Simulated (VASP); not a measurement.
Input of a VASP 6.6.1 run:

INCAR

```
ALGO     = Normal         # electronic algorithm
EDIFF    = 1E-6           # SCF threshold, eV
ENCUT    = 600            # plane-wave cutoff, eV
GGA      = CA             # functional
GGA_COMPAT= False        
ISIF     = 2              # what is computed and relaxed
ISMEAR   = 0              # smearing method
LASPH    = True           # aspherical terms in the spheres
LCHARG   = False          # write CHGCAR
LREAL    = False          # projectors in reciprocal space
LWAVE    = False          # write WAVECAR
NBANDS   = 20             # bands
NELM     = 120            # most SCF steps
PREC     = Accurate       # precision mode
SIGMA    = 0.02           # smearing width, eV
```

The input KPOINTS:

```
k-points
0
Gamma
  8 8 8
```

POSCAR

```
CdF2
1.0
    0.0000000000      2.6489458812      2.6489458812
    2.6489458812      0.0000000000      2.6489458812
    2.6489458812      2.6489458812      0.0000000000
Cd F
1 2
Direct
    0.0000000000      0.0000000000      0.0000000000
    0.2500000000      0.2500000000      0.2500000000
    0.7500000000      0.7500000000      0.7500000000
```

Potentials or basis: VASP PAW LDA potentials, release 64 (Cd, F).

Run with:

```console
$ cat potpaw_LDA.64/Cd/POTCAR potpaw_LDA.64/F/POTCAR > POTCAR
$ mpirun -np 1 vasp_std > vasp.out
```

Problem. What does it give for the pressure?

Solution. 1.0 GPa.

Problem. Estimate the band gap on the k mesh.

Solution. 2.98 eV (least direct gap 3.39 eV).

A k mesh can miss the band edges.

Time and hardware: the LDA single point behind this (3 atoms in its input) took 45 s of wall time on one MPI rank of Intel Xeon 8259CL. The host was shared with other jobs.
